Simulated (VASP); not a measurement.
# FeCoSe2 (P-3m1) in VASP: further runs

FeCoSe2 is run at these levels: PBE; tasks: single point.

Everything below comes from runs of VASP 6.6.1. Logs are shortened: lines on timing, memory, paths and dates and some standing lists are left out, and cuts for length are marked.

**1. The cell of the first run**

It takes space group P-3m1 (No. 164, trigonal). Conventional cell: a = 3.581 Å, b = 3.581 Å, c = 5.237 Å, α = 90.00°, β = 90.00°, γ = 120.00°. Within 3.4 Å of Se (site symmetry 3m) lie 3 Fe at 2.44 Å and 3 Co at 2.45 Å and 6 Se at 3.32 to 3.35 Å. Within 3.2 Å of Co (site symmetry -3m) lie 6 Se at 2.45 Å and 2 Fe at 2.62 Å. Within 3.2 Å of Fe (site symmetry -3m) lie 6 Se at 2.44 Å and 2 Co at 2.62 Å.

**2. Single point, PBE, collinear spin, ferromagnetic start**

INCAR reads:

```
  PREC = Accurate
  ENCUT = 600
  EDIFF = 1E-6
  ISMEAR = -1
  SIGMA = 0.1
  LREAL = False
  LASPH = True
  NELM = 200
  ALGO = Normal
  ISIF = 2
  LWAVE = False
  LCHARG = False
  ISPIN = 2
  MAGMOM = 0 0 2 3
  LORBIT = 11
  LMAXMIX = 4
  GGA = PE
  NBANDS = 26
  GGA_COMPAT = False
```

KPOINTS reads:

```
regular mesh
0
Gamma
  7 7 4
```

POSCAR reads:

```
FeCoSe2
1.0
    3.5806810021      0.0000000000      0.0000000000
   -1.7903405011      3.1009607107      0.0000000000
    0.0000000000      0.0000000000      5.2374140000
Se Co Fe
2 1 1
Direct
    0.6666666667      0.3333333333      0.7521010000
    0.3333333333      0.6666666667      0.2478990000
    0.0000000000      0.0000000000      0.5000000000
    0.0000000000      0.0000000000      0.0000000000
```

Potentials or basis: VASP PAW PBE potentials, release 64 (Se, Co, Fe).

On the command line:

```
$ cat potpaw_PBE.64/Se/POTCAR potpaw_PBE.64/Co/POTCAR potpaw_PBE.64/Fe/POTCAR > POTCAR
$ mpirun -np 1 vasp_std > vasp.out
```

OUTCAR:

```text
PREC = Accurate
   ENCUT = 600
   EDIFF = 1E-6
   ISMEAR = -1
   LREAL = False
   LASPH = True
   NELM = 200
   ISIF = 2
   ISPIN = 2
   LORBIT = 11
   GGA = PE

 ion  position               nearest neighbor table
   1  0.667  0.333  0.752-   4 2.44   4 2.44   4 2.44   3 2.45   3 2.45   3 2.45
   2  0.333  0.667  0.248-   4 2.44   4 2.44   4 2.44   3 2.45   3 2.45   3 2.45
   3  0.000  0.000  0.500-   1 2.45   2 2.45   1 2.45   2 2.45   1 2.45   2 2.45   4 2.62   4 2.62

   4  0.000  0.000  0.000-   1 2.44   2 2.44   1 2.44   2 2.44   1 2.44   2 2.44   3 2.62   3 2.62

  LATTYP: Found a hexagonal cell.
 ALAT       =     3.5806810021
 C/A-ratio  =     1.4626865663

  Lattice vectors:

 A1 = (   3.5806810021,   0.0000000000,   0.0000000000)
 A2 = (  -1.7903405011,   3.1009607107,   0.0000000000)
 A3 = (   0.0000000000,   0.0000000000,   5.2374140000)

Analysis of symmetry for initial positions (statically):
=====================================================================
 Subroutine PRICEL returns:
 Original cell was already a primitive cell.

 Routine SETGRP: Setting up the symmetry group for a
 hexagonal supercell.

 Subroutine GETGRP returns: Found 12 space group operations
 (whereof 12 operations were pure point group operations)
 out of a pool of 24 trial point group operations.

The static configuration has the point symmetry D_3d.

Analysis of symmetry for dynamics (positions and initial velocities):
=====================================================================
 Subroutine PRICEL returns:
 Original cell was already a primitive cell.

 Routine SETGRP: Setting up the symmetry group for a
 hexagonal supercell.

 Subroutine GETGRP returns: Found 12 space group operations
 (whereof 12 operations were pure point group operations)
 out of a pool of 24 trial point group operations.

The dynamic configuration has the point symmetry D_3d.

Analysis of structural, dynamic, and magnetic symmetry:
=====================================================================
 Subroutine PRICEL returns:
 Original cell was already a primitive cell.

 Routine SETGRP: Setting up the symmetry group for a
 hexagonal supercell.

 Subroutine GETGRP returns: Found 12 space group operations
 (whereof 12 operations were pure point group operations)
 out of a pool of 24 trial point group operations.

The overall configuration has the point symmetry D_3d.

 Subroutine INISYM returns: Found 12 space group operations
 (whereof 12 operations are pure point group operations),
 and found     1 'primitive' translations

----------------------------------------------------------------------------------------

                                     Primitive cell

  volume of cell :      58.1539

  direct lattice vectors                    reciprocal lattice vectors
     3.580681002  0.000000000  0.000000000     0.279276484  0.161240353  0.000000000
    -1.790340501  3.100960711  0.000000000     0.000000000  0.322480706  0.000000000
     0.000000000  0.000000000  5.237414000     0.000000000  0.000000000  0.190933923

  length of vectors
     3.580681002  3.580681002  5.237414000     0.322480706  0.322480706  0.190933923

  position of ions in fractional coordinates (direct lattice)
     0.666666667  0.333333333  0.752101000
     0.333333333  0.666666667  0.247899000
     0.000000000  0.000000000  0.500000000
     0.000000000  0.000000000  0.000000000

  ion indices of the primitive-cell ions
   primitive index   ion index
                 1           1
                 2           2
                 3           3
                 4           4

----------------------------------------------------------------------------------------

 KPOINTS: regular mesh

Automatic generation of k-mesh.
 Grid dimensions read from file:
 generate k-points for:    7    7    4

 Generating k-lattice:

  Cartesian coordinates                     Fractional coordinates (reciprocal lattice)
     0.039896641  0.023034336  0.000000000     0.142857143 -0.000000000  0.000000000
     0.000000000  0.046068672  0.000000000     0.000000000  0.142857143  0.000000000
     0.000000000  0.000000000  0.047733481     0.000000000  0.000000000  0.250000000

  Length of vectors
     0.046068672  0.046068672  0.047733481

  Shift w.r.t. Gamma in fractional coordinates (k-lattice)
     0.000000000  0.000000000  0.000000000

 Subroutine IBZKPT returns following result:
 ===========================================

 Found     28 irreducible k-points:

 Following reciprocal coordinates:
            Coordinates               Weight
  0.000000  0.000000  0.000000      1.000000
  0.142857  0.000000  0.000000      6.000000
  0.285714  0.000000  0.000000      6.000000
  0.428571 -0.000000  0.000000      6.000000
  0.142857  0.142857  0.000000      6.000000
  0.285714  0.142857  0.000000     12.000000
[... 16 lines left out ...]
  0.285714  0.000000  0.500000      6.000000
  0.428571 -0.000000  0.500000      6.000000
 [... further k-points ...]
   k-points           NKPTS =     28   k-points in BZ     NKDIM =     28   number of bands    NBANDS=     26
   number of dos      NEDOS =    301   number of ions     NIONS =      4
   total plane-waves  NPLWV =  37800
   dimension x,y,z NGX =    30 NGY =   30 NGZ =   42
   dimension x,y,z NGXF=    60 NGYF=   60 NGZF=   84
   ions per type =               2   1   1
   NGX,Y,Z   is equivalent  to a cutoff of  13.93, 13.93, 13.33 a.u.
   NGXF,Y,Z  is equivalent  to a cutoff of  27.86, 27.86, 26.66 a.u.
 SYSTEM =  unknown system
   PREC   = accura    normal or accurate (medium, high low for compatibility)
   ISTART =      0    job   : 0-new  1-cont  2-samecut
   ICHARG =      2    charge: 1-file 2-atom 10-const
   ISPIN  =      2    spin polarized calculation?
   LNONCOLLINEAR =      F non collinear calculations
   LSORBIT =      F    spin-orbit coupling
   LASPH  =      T    aspherical Exc in radial PAW
   ENCUT  =  600.0 eV  44.10 Ry    6.64 a.u.   7.15  7.15 10.46*2*pi/ulx,y,z
   NELM   =    200;   NELMIN=  2; NELMDL= -5     # of ELM steps
   EDIFF  = 0.1E-05   stopping-criterion for ELM
   LREAL  =      F    real-space projection
   EDIFFG = 0.1E-04   stopping-criterion for IOM
   NSW    =      0    number of steps for IOM
   IBRION =     -1    ionic relax: 0-MD 1-quasi-New 2-CG
   NFREE  =      0    steps in history (QN), initial steepest desc. (CG)
   ISIF   =      2    stress and relaxation
   ISYM   =      2    0-nonsym 1-usesym 2-fastsym
   POTIM  = 0.5000    time-step for ionic-motion
   TEBEG  =    0.0;   TEEND  =   0.0 temperature during run
   PSTRESS=    0.0 pullay stress
   NELECT =      29.0000    total number of electrons
   NUPDOWN=      -1.0000    fix difference up-down
   EMIN   =  10.00;   EMAX   =-10.00  energy-range for DOS
   EFERMI =   0.00;   METHOD = LEGACY
   ISMEAR =    -1;   SIGMA  =   0.10  broadening in eV -4-tet -1-fermi 0-gaus
   EFERMI_NEDOS =   21; number of points for ismear=-14 and -15
   IALGO  =     38    algorithm
   IMIX   =      4    mixing-type and parameters
     AMIX     =   0.40;   BMIX     =  1.00
     AMIX_MAG =   1.60;   BMIX_MAG =  1.00
  volume/ion in A,a.u.               =      14.54        98.11
  Fermi-wavevector in a.u.,A,eV,Ry     =   1.298219  2.453278 22.930879  1.685372
  Thomas-Fermi vector in A             =   2.429561
   LORBIT       =     11    0 simple, 1 ext, 2 COOP (PROOUT), +10 PAW based schemes
   GGA     = PE    functional components
   LHFCALC =     F    Hartree Fock is set to
   AEXX    =    0.0000 exact exchange contribution
   IVDW    =     0    specifies the selected vdW correction
   LEPSILON=     F    determine dielectric tensor
   LRPA    =     F    only Hartree local field effects (RPA)
 spin polarized calculation
  energy-cutoff  :      600.00
  volume of cell :       58.15
 maximum number of plane-waves:      1964
 NGX is ok and might be reduce to    30

 number of electron      29.0000006 magnetization       1.4562372

 Free energy of the ion-electron system (eV)
  ---------------------------------------------------
  ext. energy  EPLUGINS =         0.00000000
  ---------------------------------------------------
  free energy    TOTEN  =       -22.68097202 eV

  energy without entropy =      -22.52109511  energy(sigma->0) =      -22.60103356

 E-fermi :   7.8131     XC(G=0): -11.8104

 val. band max:        7.8120613151   @ k =   0.4286  -0.0000   0.2500
 cond. band min:       7.8281710124   @ k =   0.2857   0.2857   0.5000
 fundamental gap:      0.0161096973
 Fermi energy:         7.8131424590

 spin component 1

 k-point     1 :       0.0000    0.0000    0.0000
  band No.  band energies     occupation
      1      -8.4347      1.00000
      2      -5.8938      1.00000
      3       0.0147      1.00000
      4       2.8446      1.00000
      5       2.8446      1.00000
      6       4.6358      1.00000
[... 18 lines left out ...]
     25      18.7002      0.00000
     26      18.9887      0.00000

 k-point     2 :       0.1429    0.0000    0.0000
  band No.  band energies     occupation
      1      -8.2030      1.00000
      2      -5.8662      1.00000
      3       0.3141      1.00000
      4       2.6437      1.00000
      5       2.8880      1.00000
      6       4.0229      1.00000
[... 18 lines left out ...]
     25      16.6022      0.00000
     26      19.3434      0.00000

 k-point     3 :       0.2857    0.0000    0.0000
  band No.  band energies     occupation
      1      -7.5691      1.00000
      2      -5.8512      1.00000
      3       1.1577      1.00000
      4       1.6573      1.00000
      5       2.6882      1.00000
      6       2.9925      1.00000
[... 572 lines left out ...]
 k-point    23 :       0.2857    0.0000    0.5000
  band No.  band energies     occupation
      1      -6.8410      1.00000
      2      -6.7844      1.00000
      3       1.2276      1.00000
      4       1.3548      1.00000
      5       3.4291      1.00000
      6       3.6963      1.00000
[... 18 lines left out ...]
     25      18.0165      0.00000
     26      18.1190      0.00000

 k-point    24 :       0.4286   -0.0000    0.5000
  band No.  band energies     occupation
      1      -6.3911      1.00000
      2      -6.3687      1.00000
      3       0.3932      1.00000
      4       0.4542      1.00000
      5       3.3091      1.00000
      6       3.5670      1.00000
[... 18 lines left out ...]
     25      20.3446      0.00000
     26      20.4589      0.00000

 [... further k-points ...]

 spin component 2

 k-point     1 :       0.0000    0.0000    0.0000
  band No.  band energies     occupation
      1      -8.4270      1.00000
      2      -5.9011      1.00000
      3       0.0997      1.00000
      4       3.1004      1.00000
      5       3.1004      1.00000
      6       5.2460      1.00000
[... 18 lines left out ...]
     25      18.9078      0.00000
     26      19.0391      0.00000

 k-point     2 :       0.1429    0.0000    0.0000
  band No.  band energies     occupation
      1      -8.1961      1.00000
      2      -5.8704      1.00000
      3       0.3973      1.00000
      4       2.8335      1.00000
      5       3.1315      1.00000
      6       4.2704      1.00000
[... 18 lines left out ...]
     25      16.7261      0.00000
     26      19.4827      0.00000

 k-point     3 :       0.2857    0.0000    0.0000
  band No.  band energies     occupation
      1      -7.5649      1.00000
      2      -5.8483      1.00000
      3       1.2358      1.00000
      4       1.7307      1.00000
      5       2.8183      1.00000
      6       3.2171      1.00000
[... 572 lines left out ...]
 k-point    23 :       0.2857    0.0000    0.5000
  band No.  band energies     occupation
      1      -6.8411      1.00000
      2      -6.7774      1.00000
      3       1.3344      1.00000
      4       1.4153      1.00000
      5       3.7033      1.00000
      6       3.8205      1.00000
[... 18 lines left out ...]
     25      18.0993      0.00000
     26      18.2050      0.00000

 k-point    24 :       0.4286   -0.0000    0.5000
  band No.  band energies     occupation
      1      -6.3887      1.00000
      2      -6.3647      1.00000
      3       0.4540      1.00000
      4       0.4889      1.00000
      5       3.5456      1.00000
      6       3.6738      1.00000
[... 18 lines left out ...]
     25      20.3547      0.00000
     26      20.5913      0.00000

 [... further k-points ...]
[... 5 lines left out ...]
  --------------------------------------------------------------------------------------
  -------------------------------------------------------------------------------------
  Total        1.0696267      1.0696267      1.3996016     -0.0000000     -0.0000000      0.0000000
  in kB       29.4689073     29.4689073     38.5599280     -0.0000000     -0.0000000      0.0000000
  external PRESSURE =      32.4992475 kB  Pullay stress =       0.0000000 kB

 VOLUME and BASIS-vectors are now :
 -----------------------------------------------------------------------------
  energy-cutoff  :      600.00
  volume of cell :       58.15
      direct lattice vectors                 reciprocal lattice vectors
     3.580681002  0.000000000  0.000000000     0.279276484  0.161240353  0.000000000
    -1.790340501  3.100960711  0.000000000     0.000000000  0.322480706  0.000000000
     0.000000000  0.000000000  5.237414000     0.000000000  0.000000000  0.190933923

 POSITION                                       TOTAL-FORCE (eV/Angst)
 -----------------------------------------------------------------------------------
      1.79034      1.03365      3.93906         0.000000     -0.000000     -0.366485
     -0.00000      2.06731      1.29835        -0.000000      0.000000      0.366485
      0.00000      0.00000      2.61871        -0.000000      0.000000      0.000000
      0.00000      0.00000      0.00000        -0.000000      0.000000      0.000000
 -----------------------------------------------------------------------------------
    total drift:                                0.000000     -0.000000      0.000000

  FREE ENERGIE OF THE ION-ELECTRON SYSTEM (eV)
  ---------------------------------------------------
  free  energy   TOTEN  =       -22.6809720154 eV

  energy  without entropy=      -22.5210951052  energy(sigma->0) =      -22.60103356

 total charge

# of ion       s       p       d       tot
------------------------------------------
    1        1.447   2.324   0.106   3.877
    2        1.447   2.324   0.106   3.877
    3        0.373   0.431   7.491   8.295
    4        0.376   0.459   6.460   7.295
--------------------------------------------------
tot          3.642   5.539  14.164  23.345

 magnetization (x)

# of ion       s       p       d       tot
------------------------------------------
    1        0.008  -0.014  -0.001  -0.007
    2        0.008  -0.014  -0.001  -0.007
    3        0.002  -0.000   0.004   0.006
    4        0.013   0.019   1.427   1.458
--------------------------------------------------
tot          0.031  -0.010   1.427   1.449
```

Wall time 4.9 min (1 thread of Intel Xeon 8481C, shared host); peak memory 0.27 GiB.

Results:

```
Free energy                                           : -22.6810 eV
Pressure                                              : 3.2 GPa
Largest force                                         : 0.366 eV/Å
Net moment                                            : 1.46 μB per cell
Site moments                                          : Se -0.01; Co +0.01; Fe +1.46 μB
Valence electrons inside the program's atomic spheres : Se 3.88; Co 8.29; Fe 7.29
```

Forces on the atoms (eV/Å):
```
Se   0.000  0.000 -0.366
Se   0.000  0.000  0.366
Co   0.000  0.000  0.000
Fe   0.000  0.000  0.000
```

Levels at points of the mesh, in eV from the Fermi level:
Spin up:
| k point | band 13 | band 14 | band 15 | band 16 | band 17 | band 18 |
| --- | --- | --- | --- | --- | --- | --- |
| (0.00, 0.00, 0.00) | -0.86 | -0.86 | -0.11 | 0.32 | 2.25 | 2.25 |
| (0.00, 0.00, 0.50) | -1.38 | -1.18 | 1.20 | 1.20 | 1.24 | 1.24 |
Spin down:
```tsv
k point	band 12	band 13	band 14	band 15	band 16	band 17
(0.00, 0.00, 0.00)	-1.35	-0.18	-0.18	-0.11	1.20	2.76
(0.00, 0.00, 0.50)	-0.84	-0.84	-0.34	1.22	1.22	2.03
```

Caveat: the cell stands under pressure. With open d or f shells a metallic result of PBE can be an artefact of self-interaction; +U or a hybrid may open a gap.

**3. Single point, PBE, collinear spin, ferromagnetic start**

INCAR reads:

```
SYSTEM = FeCoSe2
PREC     = Accurate       ! precision mode
ENCUT    = 600            ! plane-wave cutoff, eV
EDIFF    = 1E-6           ! SCF threshold, eV
ISMEAR   = -1             ! smearing method
SIGMA    = 0.1            ! smearing width, eV
LREAL    = .False.        ! projectors in reciprocal space
LASPH    = .True.         ! aspherical terms in the spheres
NELM     = 200            ! most SCF steps
ALGO     = Normal         ! electronic algorithm
ISIF     = 2              ! what is computed and relaxed
LWAVE    = .False.        ! write WAVECAR
LCHARG   = .False.        ! write CHGCAR
ISPIN    = 2              ! spin polarisation
MAGMOM   = 0 0 2 3        ! initial moments
LORBIT   = 11             ! projections on sites
LMAXMIX  = 4              ! l up to which the mixer works
GGA      = PE             ! functional
NBANDS   = 26             ! bands
GGA_COMPAT= .False.
```

KPOINTS reads:

```
Automatic mesh
0
Gamma
  7 7 4
  0 0 0
```

POSCAR is that of step 2.

Potentials or basis: VASP PAW PBE potentials, release 64 (Se, Co, Fe).

On the command line:

```
$ cat potpaw_PBE.64/Se/POTCAR potpaw_PBE.64/Co/POTCAR potpaw_PBE.64/Fe/POTCAR > POTCAR
$ mpirun -np 1 vasp_std > vasp.out
```

Run time: 4.1 min. Hardware: 1 thread of Intel Xeon 8481C, shared host; peak memory 0.27 GiB.

It converged, with:

* Free energy: -22.6810 eV
* Pressure: 3.2 GPa
* Largest force: 0.366 eV/Å
* Net moment: 1.46 μB per cell
* Site moments: Se -0.01; Co +0.01; Fe +1.46 μB
* Valence electrons inside the program's atomic spheres: Se 3.88; Co 8.29; Fe 7.29

Forces in eV/Å, atoms in the order of the input:
```
Se   0.000  0.000 -0.366
Se   0.000  0.000  0.366
Co   0.000  0.000  0.000
Fe   0.000  0.000  0.000
```

Stress tensor (GPa, compression positive):
```
2.95 0.00 0.00
0.00 2.95 0.00
0.00 0.00 3.86
```

Levels at points of the mesh, in eV from the Fermi level:
Spin up:
| k point | band 12 | band 13 | band 14 | band 15 | band 16 | band 17 | band 18 | band 19 |
| --- | --- | --- | --- | --- | --- | --- | --- | --- |
| (0.00, 0.00, 0.00) | -1.41 | -0.86 | -0.86 | -0.11 | 0.32 | 2.25 | 2.25 | 3.00 |
| (0.00, 0.00, 0.50) | -1.52 | -1.38 | -1.18 | 1.20 | 1.20 | 1.24 | 1.24 | 5.14 |
Spin down:
| k point | band 11 | band 12 | band 13 | band 14 | band 15 | band 16 | band 17 | band 18 |
| --- | --- | --- | --- | --- | --- | --- | --- | --- |
| (0.00, 0.00, 0.00) | -1.35 | -1.35 | -0.18 | -0.18 | -0.11 | 1.20 | 2.76 | 2.76 |
| (0.00, 0.00, 0.50) | -1.08 | -0.84 | -0.84 | -0.34 | 1.22 | 1.22 | 2.03 | 2.03 |

Caveat: the cell stands under pressure.
